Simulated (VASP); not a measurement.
# CdS (Pmmn) in VASP: single point with r2SCAN

Aim: the single point of CdS with r2SCAN.

Everything below comes from runs of VASP 6.6.1. Logs are shortened: lines on timing, memory, paths and dates and some standing lists are left out, and cuts for length are marked.

### 1 The cell of the first run

The structure is orthorhombic, space group Pmmn (No. 59). The conventional cell has a = 3.898 Å, b = 5.511 Å, c = 3.898 Å, α = 90.00°, β = 90.00°, γ = 90.00°. Within 3.6 Å of Cd (site symmetry mm2) lie 6 S at 2.75 to 2.76 Å. S (site symmetry mm2) has 6 Cd at 2.75 to 2.76 Å within 3.6 Å.

### 2 Single point, r2SCAN

Contents of POSCAR:

```
CdS
1.0
    3.8984400000      0.0000000000      0.0000000000
    0.0000000000      5.5114900000      0.0000000000
    0.0000000000      0.0000000000      3.8981000000
Cd S
2 2
Direct
    0.5000000000      0.5000000000      0.2430300000
    0.0000000000      0.0000000000      0.7569700000
    0.5000000000      0.0000000000      0.2551600000
    0.0000000000      0.5000000000      0.7448400000
```

Contents of INCAR.step1:

```
SYSTEM = CdS
PREC = Accurate ; ENCUT = 550
ISMEAR = 0 ; SIGMA = 0.01
LREAL = .False. ; LASPH = .True.
NELM = 120 ; NBANDS = 26
GGA = PE ; ALGO = Normal
EDIFF = 1E-5 ; LWAVE = .True.
LCHARG = .False. ; GGA_COMPAT = .False.
```

Contents of INCAR.step2:

```
SYSTEM = CdS
PREC = Accurate ; ENCUT = 550
EDIFF = 1E-6 ; ISMEAR = 0
SIGMA = 0.01 ; LREAL = .False.
LASPH = .True. ; NELM = 120
ALGO = Normal ; ISIF = 2
LWAVE = .False. ; LCHARG = .False.
METAGGA = R2SCAN ; LMIXTAU = .True.
NBANDS = 26 ; ISTART = 1
GGA_COMPAT = .False.
```

Contents of KPOINTS:

```
regular mesh
0
Gamma
  5 4 5
  0 0 0
```

Potentials or basis: VASP PAW PBE potentials, release 64 (Cd, S).

Started as:

```console
> cat potpaw_PBE.64/Cd/POTCAR potpaw_PBE.64/S/POTCAR > POTCAR
> cp INCAR.step1 INCAR
> mpirun -np 1 vasp_std > vasp.out
> cp INCAR.step2 INCAR
> mpirun -np 1 vasp_std > vasp.out
```

OUTCAR:

```text
SYSTEM = CdS
   PREC = Accurate
   ENCUT = 550
   EDIFF = 1E-6
   ISMEAR = 0
   LREAL = .False.
   LASPH = .True.
   NELM = 120
   ISIF = 2
   METAGGA = R2SCAN
   ISTART = 1

 ion  position               nearest neighbor table
   1  0.500  0.500  0.243-   4 2.75   4 2.75   3 2.76   3 2.76   4 2.76   4 2.76
   2  0.000  0.000  0.757-   3 2.75   3 2.75   4 2.76   4 2.76   3 2.76   3 2.76
   3  0.500  0.000  0.255-   2 2.75   2 2.75   1 2.76   1 2.76   2 2.76   2 2.76
   4  0.000  0.500  0.745-   1 2.75   1 2.75   2 2.76   2 2.76   1 2.76   1 2.76

  LATTYP: Found a simple orthorhombic cell.
 ALAT       =     3.8981000000
 B/A-ratio  =     1.0000872220
 C/A-ratio  =     1.4138913830

  Lattice vectors:

 A1 = (   0.0000000000,   0.0000000000,   3.8981000000)
 A2 = (   3.8984400000,   0.0000000000,   0.0000000000)
 A3 = (   0.0000000000,   5.5114900000,   0.0000000000)

Analysis of symmetry for initial positions (statically):
=====================================================================
 Subroutine PRICEL returns:
 Original cell was already a primitive cell.

 Routine SETGRP: Setting up the symmetry group for a
 simple orthorhombic supercell.

 Subroutine GETGRP returns: Found  8 space group operations
 (whereof  4 operations were pure point group operations)
 out of a pool of  8 trial point group operations.

The static configuration has the point symmetry C_2v.
 The point group associated with its full space group is D_2h.

Analysis of symmetry for dynamics (positions and initial velocities):
=====================================================================
 Subroutine PRICEL returns:
 Original cell was already a primitive cell.

 Routine SETGRP: Setting up the symmetry group for a
 simple orthorhombic supercell.

 Subroutine GETGRP returns: Found  8 space group operations
 (whereof  4 operations were pure point group operations)
 out of a pool of  8 trial point group operations.

The dynamic configuration has the point symmetry C_2v.
 The point group associated with its full space group is D_2h.

 Subroutine INISYM returns: Found  8 space group operations
 (whereof  4 operations are pure point group operations),
 and found     1 'primitive' translations

----------------------------------------------------------------------------------------

                                     Primitive cell

  volume of cell :      83.7554

  direct lattice vectors                    reciprocal lattice vectors
     3.898440000  0.000000000  0.000000000     0.256512862  0.000000000  0.000000000
     0.000000000  5.511490000  0.000000000     0.000000000  0.181439139  0.000000000
     0.000000000  0.000000000  3.898100000     0.000000000  0.000000000  0.256535235

  length of vectors
     3.898440000  5.511490000  3.898100000     0.256512862  0.181439139  0.256535235

  position of ions in fractional coordinates (direct lattice)
     0.500000000  0.500000000  0.243030000
     0.000000000  0.000000000  0.756970000
     0.500000000  0.000000000  0.255160000
     0.000000000  0.500000000  0.744840000

  ion indices of the primitive-cell ions
   primitive index   ion index
                 1           1
                 2           2
                 3           3
                 4           4

----------------------------------------------------------------------------------------

 KPOINTS: regular mesh

Automatic generation of k-mesh.
 Grid dimensions read from file:
 generate k-points for:    5    4    5

 Generating k-lattice:

  Cartesian coordinates                     Fractional coordinates (reciprocal lattice)
     0.051302572  0.000000000  0.000000000     0.200000000  0.000000000  0.000000000
     0.000000000  0.045359785  0.000000000     0.000000000  0.250000000  0.000000000
     0.000000000  0.000000000  0.051307047     0.000000000  0.000000000  0.200000000

  Length of vectors
     0.051302572  0.045359785  0.051307047

  Shift w.r.t. Gamma in fractional coordinates (k-lattice)
     0.000000000  0.000000000  0.000000000

 Subroutine IBZKPT returns following result:
 ===========================================

 Found     27 irreducible k-points:

 Following reciprocal coordinates:
            Coordinates               Weight
  0.000000  0.000000  0.000000      1.000000
  0.200000  0.000000  0.000000      2.000000
  0.400000  0.000000  0.000000      2.000000
  0.000000  0.250000  0.000000      2.000000
  0.200000  0.250000  0.000000      4.000000
  0.400000  0.250000  0.000000      4.000000
[... 16 lines left out ...]
  0.200000  0.250000  0.400000      8.000000
  0.400000  0.250000  0.400000      8.000000
 [... further k-points ...]
   k-points           NKPTS =     27   k-points in BZ     NKDIM =     27   number of bands    NBANDS=     26
   number of dos      NEDOS =    301   number of ions     NIONS =      4
   total plane-waves  NPLWV =  37800
   dimension x,y,z NGX =    30 NGY =   42 NGZ =   30
   dimension x,y,z NGXF=    60 NGYF=   84 NGZF=   60
   ions per type =               2   2
   NGX,Y,Z   is equivalent  to a cutoff of  12.79, 12.67, 12.79 a.u.
   NGXF,Y,Z  is equivalent  to a cutoff of  25.59, 25.34, 25.59 a.u.
 SYSTEM =  CdS
   PREC   = accura    normal or accurate (medium, high low for compatibility)
   ISTART =      1    job   : 0-new  1-cont  2-samecut
   ICHARG =      0    charge: 1-file 2-atom 10-const
   ISPIN  =      1    spin polarized calculation?
   LNONCOLLINEAR =      F non collinear calculations
   LSORBIT =      F    spin-orbit coupling
   LASPH  =      T    aspherical Exc in radial PAW
   ENCUT  =  550.0 eV  40.42 Ry    6.36 a.u.   7.45 10.54  7.45*2*pi/ulx,y,z
   NELM   =    120;   NELMIN=  2; NELMDL=  0     # of ELM steps
   EDIFF  = 0.1E-05   stopping-criterion for ELM
   LREAL  =      F    real-space projection
   EDIFFG = 0.1E-04   stopping-criterion for IOM
   NSW    =      0    number of steps for IOM
   IBRION =     -1    ionic relax: 0-MD 1-quasi-New 2-CG
   NFREE  =      0    steps in history (QN), initial steepest desc. (CG)
   ISIF   =      2    stress and relaxation
   ISYM   =      2    0-nonsym 1-usesym 2-fastsym
   POTIM  = 0.5000    time-step for ionic-motion
   TEBEG  =    0.0;   TEEND  =   0.0 temperature during run
   PSTRESS=    0.0 pullay stress
   NELECT =      36.0000    total number of electrons
   NUPDOWN=      -1.0000    fix difference up-down
   EMIN   =  10.00;   EMAX   =-10.00  energy-range for DOS
   EFERMI =   0.00;   METHOD = LEGACY
   ISMEAR =     0;   SIGMA  =   0.01  broadening in eV -4-tet -1-fermi 0-gaus
   EFERMI_NEDOS =   21; number of points for ismear=-14 and -15
   IALGO  =     38    algorithm
   IMIX   =      4    mixing-type and parameters
     AMIX     =   0.40;   BMIX     =  1.00
     AMIX_MAG =   1.60;   BMIX_MAG =  1.00
  volume/ion in A,a.u.               =      20.94       141.30
  Fermi-wavevector in a.u.,A,eV,Ry     =   1.235487  2.334731 20.768303  1.526427
  Thomas-Fermi vector in A             =   2.370134
   LORBIT       =      0    0 simple, 1 ext, 2 COOP (PROOUT), +10 PAW based schemes
   METAGGA = R2SCAN    functional components
   LHFCALC =     F    Hartree Fock is set to
   AEXX    =    0.0000 exact exchange contribution
   IVDW    =     0    specifies the selected vdW correction
   LEPSILON=     F    determine dielectric tensor
   LRPA    =     F    only Hartree local field effects (RPA)
 non-spin polarized calculation
 Gauss-broadening in eV      SIGMA  =   0.01
  energy-cutoff  :      550.00
  volume of cell :       83.76
 maximum number of plane-waves:      2486
 NGX is ok and might be reduce to    30

 number of electron      36.0000007 magnetization

 Free energy of the ion-electron system (eV)
  ---------------------------------------------------
  ext. energy  EPLUGINS =         0.00000000
  ---------------------------------------------------
  free energy    TOTEN  =       -59.02401227 eV

  energy without entropy =      -59.02401227  energy(sigma->0) =      -59.02401227

 E-fermi :   2.5512     XC(G=0): -10.8327

 val. band max:        2.4483849288   @ k =   0.0000   0.0000   0.4000
 cond. band min:       3.1681889208   @ k =   0.0000   0.0000   0.0000
 fundamental gap:      0.7198039920
 Fermi energy:         2.5511784016

 k-point     1 :       0.0000    0.0000    0.0000
  band No.  band energies     occupation
      1     -10.6736      2.00000
      2      -9.8125      2.00000
      3      -5.5065      2.00000
      4      -5.3674      2.00000
      5      -5.3668      2.00000
      6      -5.3667      2.00000
[... 18 lines left out ...]
     25      13.0095      0.00000
     26      14.4407      0.00000

 k-point     2 :       0.2000    0.0000    0.0000
  band No.  band energies     occupation
      1     -10.4578      2.00000
      2      -9.7221      2.00000
      3      -5.4727      2.00000
      4      -5.4567      2.00000
      5      -5.4241      2.00000
      6      -5.3861      2.00000
[... 18 lines left out ...]
     25      12.0497      0.00000
     26      12.4363      0.00000

 k-point     3 :       0.4000    0.0000    0.0000
  band No.  band energies     occupation
      1      -9.9682      2.00000
      2      -9.6552      2.00000
      3      -5.5912      2.00000
      4      -5.5739      2.00000
      5      -5.5266      2.00000
      6      -5.4905      2.00000
[... 18 lines left out ...]
     25      10.3330      0.00000
     26      10.6979      0.00000

 k-point     4 :       0.0000    0.2500    0.0000
  band No.  band energies     occupation
      1     -10.5066      2.00000
      2      -9.8765      2.00000
      3      -5.4862      2.00000
      4      -5.4602      2.00000
      5      -5.3873      2.00000
      6      -5.3509      2.00000
[... 18 lines left out ...]
     25      11.9591      0.00000
     26      12.0313      0.00000
[... 496 lines left out ...]
      1      -9.8498      2.00000
      2      -9.6162      2.00000
      3      -5.6197      2.00000
      4      -5.6026      2.00000
      5      -5.5806      2.00000
      6      -5.5267      2.00000
[... 18 lines left out ...]
     25      10.2775      0.00000
     26      11.1121      0.00000

 k-point    23 :       0.2000    0.2500    0.4000
  band No.  band energies     occupation
      1      -9.8240      2.00000
      2      -9.6431      2.00000
      3      -5.5503      2.00000
      4      -5.4869      2.00000
      5      -5.4807      2.00000
      6      -5.4549      2.00000
[... 18 lines left out ...]
     25      10.9553      0.00000
     26      11.1572      0.00000

 k-point    24 :       0.4000    0.2500    0.4000
  band No.  band energies     occupation
      1      -9.7681      2.00000
      2      -9.7038      2.00000
      3      -5.4677      2.00000
      4      -5.4608      2.00000
      5      -5.4153      2.00000
      6      -5.3949      2.00000
[... 18 lines left out ...]
     25      12.0946      0.00000
     26      12.5718      0.00000

 [... further k-points ...]

------------------------ aborting loop because EDIFF is reached ----------------------------------------

  FORCE on cell =-STRESS in cart. coord.  units (eV):
  Direction    XX          YY          ZZ          XY          YZ          ZX
  --------------------------------------------------------------------------------------
  -------------------------------------------------------------------------------------
  Total       -1.0370433     -1.1253816     -1.0432375      0.0000000      0.0000000      0.0000000
  in kB      -19.8378505    -21.5276959    -19.9563405      0.0000000      0.0000000      0.0000000
  external PRESSURE =     -20.4406289 kB  Pullay stress =       0.0000000 kB

 VOLUME and BASIS-vectors are now :
 -----------------------------------------------------------------------------
  energy-cutoff  :      550.00
  volume of cell :       83.76
      direct lattice vectors                 reciprocal lattice vectors
     3.898440000  0.000000000  0.000000000     0.256512862  0.000000000  0.000000000
     0.000000000  5.511490000  0.000000000     0.000000000  0.181439139  0.000000000
     0.000000000  0.000000000  3.898100000     0.000000000  0.000000000  0.256535235

 POSITION                                       TOTAL-FORCE (eV/Angst)
 -----------------------------------------------------------------------------------
      1.94922      2.75575      0.94736         0.000000      0.000000      0.023029
      0.00000      0.00000      2.95074         0.000000      0.000000     -0.023029
      1.94922      0.00000      0.99464         0.000000      0.000000     -0.031962
      0.00000      2.75575      2.90346         0.000000      0.000000      0.031962
 -----------------------------------------------------------------------------------
    total drift:                                0.000000      0.000000      0.000000

  FREE ENERGIE OF THE ION-ELECTRON SYSTEM (eV)
  ---------------------------------------------------
  free  energy   TOTEN  =       -59.0240122676 eV

  energy  without entropy=      -59.0240122676  energy(sigma->0) =      -59.02401227
```

Run time: 3.1 min. Hardware: 1 thread of Intel Xeon Platinum 8375C at 2.90GHz (Ice Lake), shared host; peak memory 0.22 GiB.

Results:

```
Free energy            : -59.0240 eV
Pressure               : -2.0 GPa
Largest force          : 0.032 eV/Å
Band gap on the k mesh : 0.72 eV
```

Forces on the atoms (eV/Å):
```
Cd   0.000  0.000  0.023
Cd   0.000  0.000 -0.023
S    0.000  0.000 -0.032
S    0.000  0.000  0.032
```

Levels at points of the mesh, in eV from the valence-band top:
```tsv
k point	band 15	band 16	band 17	band 18	band 19	band 20	band 21	band 22
(0.00, 0.00, 0.00)	-2.08	-0.71	-0.70	-0.70	0.72	1.42	6.45	9.68
(0.00, 0.50, 0.00)	-1.36	-1.36	-1.36	-1.36	3.47	3.47	7.17	7.17
```

Caveat: semilocal functionals underestimate gaps, and a narrow one can read as zero; the PAW data sets were made with another functional, which shifts forces and pressure a little. A k mesh can miss the band edges.
